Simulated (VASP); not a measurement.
# In3Se (P4/mmm) in VASP: single point with PBE+D3(BJ)

Aim: the single point of In3Se with PBE+D3(BJ).

Everything below comes from runs of VASP 6.6.1. Logs are shortened: lines on timing, memory, paths and dates and some standing lists are left out, and cuts for length are marked.

### Step 1. The cell of the first run

Symmetry: P4/mmm, No. 123, tetragonal system. Conventional cell: a = 4.698 Å, b = 4.698 Å, c = 4.424 Å, α = 90.00°, β = 90.00°, γ = 90.00°. In (site symmetry mmm) has 8 In at 3.23 to 3.32 Å and 4 Se at 3.23 Å within 4.2 Å. Within 4.2 Å of In (site symmetry 4/mmm) lie 8 In at 3.23 Å and 4 Se at 3.32 Å. Within 4.2 Å of Se (site symmetry 4/mmm) lie 12 In at 3.23 to 3.32 Å.

### Step 2. Single point, PBE+D3(BJ) (24.41 Å³/atom)

INCAR reads:

```
SYSTEM = In3Se
PREC = Accurate
ENCUT = 520
EDIFF = 1E-6
ISMEAR = 0
SIGMA = 0.15
LREAL = .False.
LASPH = .True.
NELM = 100
ALGO = Normal
ISIF = 2
LWAVE = .False.
LCHARG = .False.
GGA = PE
IVDW = 12
NBANDS = 30
```

KPOINTS reads:

```
regular mesh
0
Gamma
  10 10 10
  0 0 0
```

POSCAR reads:

```
In3Se
1.0
    4.6981445062      0.0000000000      0.0000000000
    0.0000000000      4.6981445062      0.0000000000
    0.0000000000      0.0000000000      4.4237728670
In Se
3 1
Direct
    0.0000000000      0.5000000000      0.5000000000
    0.5000000000      0.0000000000      0.5000000000
    0.5000000000      0.5000000000      0.0000000000
    0.0000000000      0.0000000000      0.0000000000
```

Potentials or basis: VASP PAW PBE potentials, release 64 (In_d, Se).

Started as:

```bash
> cat potpaw_PBE.64/In_d/POTCAR potpaw_PBE.64/Se/POTCAR > POTCAR
> mpirun -np 1 vasp_std > vasp.out
```

OUTCAR:

```text
SYSTEM = In3Se
   PREC = Accurate
   ENCUT = 520
   EDIFF = 1E-6
   ISMEAR = 0
   LREAL = .False.
   LASPH = .True.
   NELM = 100
   ISIF = 2
   GGA = PE
   IVDW = 12
 IVDW          = 12

 ion  position               nearest neighbor table
   1  0.000  0.500  0.500-   3 3.23   4 3.23   3 3.23   4 3.23   4 3.23   4 3.23   3 3.23   3 3.23
                             2 3.32   2 3.32   2 3.32   2 3.32
   2  0.500  0.000  0.500-   3 3.23   4 3.23   3 3.23   4 3.23   3 3.23   3 3.23   4 3.23   4 3.23
                             1 3.32   1 3.32   1 3.32   1 3.32
   3  0.500  0.500  0.000-   1 3.23   2 3.23   1 3.23   2 3.23   2 3.23   2 3.23   1 3.23   1 3.23
                             4 3.32   4 3.32   4 3.32   4 3.32
   4  0.000  0.000  0.000-   1 3.23   2 3.23   1 3.23   2 3.23   1 3.23   1 3.23   2 3.23   2 3.23
                             3 3.32   3 3.32   3 3.32   3 3.32

  LATTYP: Found a simple tetragonal cell.
 ALAT       =     4.6981445062
 C/A-ratio  =     0.9416000000

  Lattice vectors:

 A1 = (   4.6981445062,   0.0000000000,   0.0000000000)
 A2 = (   0.0000000000,   4.6981445062,   0.0000000000)
 A3 = (   0.0000000000,   0.0000000000,   4.4237728670)

Analysis of symmetry for initial positions (statically):
=====================================================================
 Subroutine PRICEL returns:
 Original cell was already a primitive cell.

 Routine SETGRP: Setting up the symmetry group for a
 simple tetragonal supercell.

 Subroutine GETGRP returns: Found 16 space group operations
 (whereof 16 operations were pure point group operations)
 out of a pool of 16 trial point group operations.

The static configuration has the point symmetry D_4h.

Analysis of symmetry for dynamics (positions and initial velocities):
=====================================================================
 Subroutine PRICEL returns:
 Original cell was already a primitive cell.

 Routine SETGRP: Setting up the symmetry group for a
 simple tetragonal supercell.

 Subroutine GETGRP returns: Found 16 space group operations
 (whereof 16 operations were pure point group operations)
 out of a pool of 16 trial point group operations.

The dynamic configuration has the point symmetry D_4h.

 Subroutine INISYM returns: Found 16 space group operations
 (whereof 16 operations are pure point group operations),
 and found     1 'primitive' translations

----------------------------------------------------------------------------------------

                                     Primitive cell

[... 95 lines left out ...]
   LREAL  =      F    real-space projection
   EDIFFG = 0.1E-04   stopping-criterion for IOM
   NSW    =      0    number of steps for IOM
   IBRION =     -1    ionic relax: 0-MD 1-quasi-New 2-CG
   NFREE  =      0    steps in history (QN), initial steepest desc. (CG)
   ISIF   =      2    stress and relaxation
   ISYM   =      2    0-nonsym 1-usesym 2-fastsym
   POTIM  = 0.5000    time-step for ionic-motion
   TEBEG  =    0.0;   TEEND  =   0.0 temperature during run
   PSTRESS=    0.0 pullay stress
   NELECT =      45.0000    total number of electrons
   NUPDOWN=      -1.0000    fix difference up-down
   EMIN   =  10.00;   EMAX   =-10.00  energy-range for DOS
   EFERMI =   0.00;   METHOD = LEGACY
   ISMEAR =     0;   SIGMA  =   0.15  broadening in eV -4-tet -1-fermi 0-gaus
   EFERMI_NEDOS =   21; number of points for ismear=-14 and -15
   IALGO  =     38    algorithm
   IMIX   =      4    mixing-type and parameters
     AMIX     =   0.40;   BMIX     =  1.00
     AMIX_MAG =   1.60;   BMIX_MAG =  1.00
  volume/ion in A,a.u.               =      24.41       164.73
  Fermi-wavevector in a.u.,A,eV,Ry     =   1.264534  2.389623 21.756342  1.599046
  Thomas-Fermi vector in A             =   2.397834
   LORBIT       =      0    0 simple, 1 ext, 2 COOP (PROOUT), +10 PAW based schemes
   GGA     = PE    functional components
   LHFCALC =     F    Hartree Fock is set to
   AEXX    =    0.0000 exact exchange contribution
   IVDW    =    12    specifies the selected vdW correction
   LEPSILON=     F    determine dielectric tensor
   LRPA    =     F    only Hartree local field effects (RPA)
 non-spin polarized calculation
 Gauss-broadening in eV      SIGMA  =   0.15
  energy-cutoff  :      520.00
  volume of cell :       97.64
 maximum number of plane-waves:      2670
 NGX is ok and might be reduce to    36

 number of electron      45.0000008 magnetization

 Free energy of the ion-electron system (eV)
  ---------------------------------------------------
  ext. energy  EPLUGINS =         0.00000000
  ---------------------------------------------------
  free energy    TOTEN  =       -11.50789271 eV

  energy without entropy =      -11.49220059  energy(sigma->0) =      -11.50004665

 E-fermi :   7.3133     XC(G=0): -10.3375

 val. band max:        7.3098500619   @ k =   0.4000   0.0000   0.2000
 cond. band min:       7.3339449534   @ k =   0.3000   0.2000   0.1000
 fundamental gap:      0.0240948915
 Fermi energy:         7.3132950374

 k-point     1 :       0.0000    0.0000    0.0000
  band No.  band energies     occupation
      1      -7.6382      2.00000
      2      -7.6123      2.00000
      3      -7.6123      2.00000
      4      -7.5581      2.00000
      5      -7.4649      2.00000
      6      -7.4082      2.00000
[... 781 lines left out ...]
     29      14.0273      0.00000
     30      14.6665      0.00000

 [... further k-points ...]

------------------------ aborting loop because EDIFF is reached ----------------------------------------

 Edisp (eV)   -1.44788

 E8    (eV) :    -0.6917

  FORCE on cell =-STRESS in cart. coord.  units (eV):
  Direction    XX          YY          ZZ          XY          YZ          ZX
  --------------------------------------------------------------------------------------
  -------------------------------------------------------------------------------------
  Total       1.71186     1.71186     1.82636     0.00000     0.00000     0.00000
  in kB      28.08881    28.08881    29.96752     0.00000     0.00000     0.00000
  external pressure =       28.72 kB  Pullay stress =        0.00 kB

 VOLUME and BASIS-vectors are now :
 -----------------------------------------------------------------------------
  energy-cutoff  :      520.00
  volume of cell :       97.64
      direct lattice vectors                 reciprocal lattice vectors
     4.698144506  0.000000000  0.000000000     0.212849988  0.000000000  0.000000000
     0.000000000  4.698144506  0.000000000     0.000000000  0.212849988  0.000000000
     0.000000000  0.000000000  4.423772867     0.000000000  0.000000000  0.226051389

 POSITION                                       TOTAL-FORCE (eV/Angst)
 -----------------------------------------------------------------------------------
      0.00000      2.34907      2.21189         0.000000      0.000000      0.000000
      2.34907      0.00000      2.21189         0.000000      0.000000      0.000000
      2.34907      2.34907      0.00000         0.000000      0.000000      0.000000
      0.00000      0.00000      0.00000         0.000000      0.000000      0.000000
 -----------------------------------------------------------------------------------
    total drift:                                0.000000      0.000000      0.000000

  FREE ENERGIE OF THE ION-ELECTRON SYSTEM (eV)
  ---------------------------------------------------
  free  energy   TOTEN  =       -12.9557690456 eV

  energy  without entropy=      -12.9400769277  energy(sigma->0) =      -12.94792299
```

stdout:

```text
POSCAR found type information on POSCAR InSe
 POSCAR found :  2 types and       4 ions
 scaLAPACK will be used
 LDA part: xc-table for (Slater+PW92), standard interpolation
 POSCAR, INCAR and KPOINTS ok, starting setup
 FFT: planning ... GRIDC
 FFT: planning ... GRID_SOFT
 FFT: planning ... GRID
 WAVECAR not read
 entering main loop
```

Run time: 5.2 min. Hardware: 1 thread of Intel Xeon Platinum 8375C at 2.90GHz (Ice Lake), shared host; peak memory 0.44 GiB.

Results:

```
Free energy                : -12.9558 eV
Pressure                   : 2.9 GPa
Band gap on the k mesh     : zero (an odd number of electrons rules out a gap without spin polarisation)
Dispersion energy per atom : -0.362 eV
```

Stress tensor (GPa, compression positive):
```
2.81 0.00 0.00
0.00 2.81 0.00
0.00 0.00 3.00
```

Caveat: spin-orbit coupling is left out, which moves the levels of the heavy elements.

The gap in the log of VASP goes by the Fermi energy; the results here count the filled bands.